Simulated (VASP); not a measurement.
A run of VASP 6.6.1 is set up as follows.

The input INCAR:

```
PREC = Accurate ; ENCUT = 600
EDIFF = 1E-7 ; ISMEAR = -1
SIGMA = 0.1 ; LREAL = False
LASPH = True ; NELM = 120
ALGO = Normal ; ISIF = 3
LWAVE = False ; LCHARG = False
GGA = PS ; IBRION = 2
NSW = 60 ; EDIFFG = -0.01
ISYM = 0 ; GGA_COMPAT = False
NELMIN = 4
```

The input KPOINTS:

```
regular mesh
0
Gamma
  5 5 5
```

File POSCAR:

```
SrVO3
1.0
    3.9971440000      0.0000000000      0.0000000000
    0.0000000000      3.9971440000      0.0000000000
    0.0000000000      0.0000000000      3.9971440000
O V Sr
3 1 1
Direct
    0.5000000000      0.5000000000      0.0000000000
    0.0000000000      0.5000000000      0.5000000000
    0.5000000000      0.0000000000      0.5000000000
    0.5000000000      0.5000000000      0.5000000000
    0.0000000000      0.0000000000      0.0000000000
```

Potentials or basis: VASP PAW PBE potentials, release 64 (O, V_sv, Sr_sv).

Launch:

```sh
$ cat potpaw_PBE.64/O/POTCAR potpaw_PBE.64/V_sv/POTCAR potpaw_PBE.64/Sr_sv/POTCAR > POTCAR
$ mpirun -np 1 vasp_std > vasp.out
```

Problem. Estimate the band gap on the k mesh.

Solution. Zero (an odd number of electrons rules out a gap without spin polarisation).

Problem. What does it give for the relaxed cell?

Solution. a = 3.816 Å, b = 3.816 Å, c = 3.816 Å, α = 90.00°, β = 90.00°, γ = 90.00°.

Problem. Estimate the relaxed volume.

Solution. 11.12 Å³/atom.

Problem. What does it give for the space group after relaxing (to 0.1 Å)?

Solution. Pm-3m (No. 221).

Final structure:
```
O V Sr
1.0
     3.81620    0.00000    0.00000
     0.00000    3.81620    0.00000
     0.00000    0.00000    3.81620
O V Sr
3 1 1
Direct
  0.50000 0.50000 0.00000
  0.00000 0.50000 0.50000
  0.50000 0.00000 0.50000
  0.50000 0.50000 0.50000
  0.00000 0.00000 0.00000
```

Caveat: the PAW data sets were made with another functional, which shifts forces and pressure a little; an odd number of electrons without spin polarisation forces a metal; a magnetic or distorted state may lie lower; the run has no spin polarisation; semilocal functionals often make such compounds metallic where correlation or magnetic order opens a gap, which also shifts bond lengths. With open d or f shells a metallic result of PBEsol can be an artefact of self-interaction; +U or a hybrid may open a gap.

The PBEsol cell relaxation behind this (5 atoms in its input) took 12 min of wall time on one MPI rank of Intel Xeon 8259CL. The host was shared with other jobs, which can slow a run.
